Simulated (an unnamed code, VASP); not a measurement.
**Two plane-wave programs on Te2Mo**

Contents of INCAR:

```
SYSTEM = Te2Mo
PREC = Accurate
ENCUT = 600
EDIFF = 1E-6
ISMEAR = -1
SIGMA = 0.05
LREAL = .False.
LASPH = .True.
NELM = 60
ALGO = Normal
ISIF = 3
LWAVE = .False.
LCHARG = .False.
GGA = PE
IVDW = 13
IBRION = 2
NSW = 60
EDIFFG = -0.01
```

Contents of KPOINTS:

```
Automatic mesh
0
Gamma
  4 8 1
  0 0 0
```

Contents of POSCAR:

```
Te2Mo
1.0
    6.3616090156      0.0000000000      0.0000000000
    0.0000000000      3.4804030600      0.0000000000
   -0.0857412231      0.0000000000     36.1758904685
Te Mo
4 2
Direct
    0.4292511000      0.7500000000      0.5407035800
    0.5707489000      0.2500000000      0.4592964200
    0.9208478700      0.2500000000      0.5565273200
    0.0791521300      0.7500000000      0.4434726800
    0.1813475600      0.2500000000      0.4974653700
    0.8186524400      0.7500000000      0.5025346300
```

input.yaml

```yaml
crystal:
  lattice:
    - [6.3616090156, 0.0, 0.0]
    - [0.0, 3.48040306, 0.0]
    - [-0.0857412231, 0.0, 36.1758904685]
  atoms:
    - { symbol: Te, position: [0.4292511, 0.75, 0.54070358] }
    - { symbol: Te, position: [0.5707489, 0.25, 0.45929642] }
    - { symbol: Te, position: [0.92084787, 0.25, 0.55652732] }
    - { symbol: Te, position: [0.07915213, 0.75, 0.44347268] }
    - { symbol: Mo, position: [0.18134756, 0.25, 0.49746537] }
    - { symbol: Mo, position: [0.81865244, 0.75, 0.50253463] }
hamiltonian:
  xc: pbe
  pseudopotentials: { kind: paw }
  dispersion: d4
kpoints:
  mp_grid: { grid: [4, 8, 1] }
scf:
  occupations: { method: fermi_dirac, width: 0.05 }
output:
  forces: true
  stress: true
  eigenvalues: true
relax:
  f_tol: 0.01
  max_steps: 40
  cell: { stress_tol: 0.05 }
```

Alike in both runs: task relaxation of cell and atoms; functional PBE; dispersion D4; k mesh 4 × 8 × 1; occupations fermi-dirac, width 0.05 eV; no spin polarisation.

|  | VASP | unnamed code |
| --- | --- | --- |
| version | VASP 6.6.1 | unnamed code |
| potentials or method | VASP PAW PBE potentials, release 64 (Te, Mo_sv) | unnamed-code PAW |
| plane-wave cutoff (eV) | 600 | 420 |
| valence electrons in the cell | 52 | 92 |

|  | VASP | unnamed code | unnamed code less VASP |
| --- | --- | --- | --- |
| gap on the k mesh at the Fermi level, each at its own relaxed structure (eV) | none | none | - |
| relaxed volume (Å³/atom) | 130.76 | 129.95 | -0.814 |
| relaxed length of the cell vector where the two differ most in proportion (Å) | 36.403 | 36.167 | -0.2366 |

A gap of «none» marks a metal or a gap that the smearing closes. VASP's potentials hold 52 valence electrons a cell and the unnamed code's 92, so a difference there can come from the potentials and not from the codes.

Neither program's run includes spin-orbit coupling. Noted on the unnamed code's run: the plane-wave basis is chosen anew once the cell has moved, so the energies of steps on either side of that aren't comparable.

Run times:

- unnamed code: 182 s of wall time on 2 threads of an Arm Neoverse V2, started by `dft run input.yaml --threads 2 --pin off --max-ram 5632MiB --backend cpu --events-out ev --progress --plain --runs-dir out`.

Each time is that of a single run on a host shared with other jobs, which can slow it. The unnamed code's time covers its whole relaxation, of 9 steps. The unnamed code was a development build. These times show the scale of the cost.
